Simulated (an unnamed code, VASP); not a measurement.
# Sr: VASP beside the unnamed code

```
Sr
1.0
     4.27037    0.00000    0.00000
    -2.13519    3.69825    0.00000
     0.00000    0.00000    7.01742
Sr
2
Direct
  0.33333 0.66667 0.75000
  0.66667 0.33333 0.25000
```

Alike in both runs: functional PBE; k mesh 12 × 12 × 6; occupations gaussian, width 0.05 eV; no spin polarisation.

The unnamed code relaxed the structure, and its values are those at the end. VASP's run is a single point on that final structure, the one shown.

|  | VASP | unnamed code |
| --- | --- | --- |
| version | VASP 6.6.1 | unnamed code |
| potentials or method | VASP PAW PBE potentials, release 64 (Sr_sv) | scalar-relativistic, plane waves, PAW |
| plane-wave cutoff (eV) | 520 | 420 |
| valence electrons in the cell | 20 | 20 |

```csv
,VASP,unnamed code,unnamed code less VASP
pressure (GPa),0.0,0.0,-0.01
```

The functional is the same, so the differences come from potentials, cutoffs and numerics.
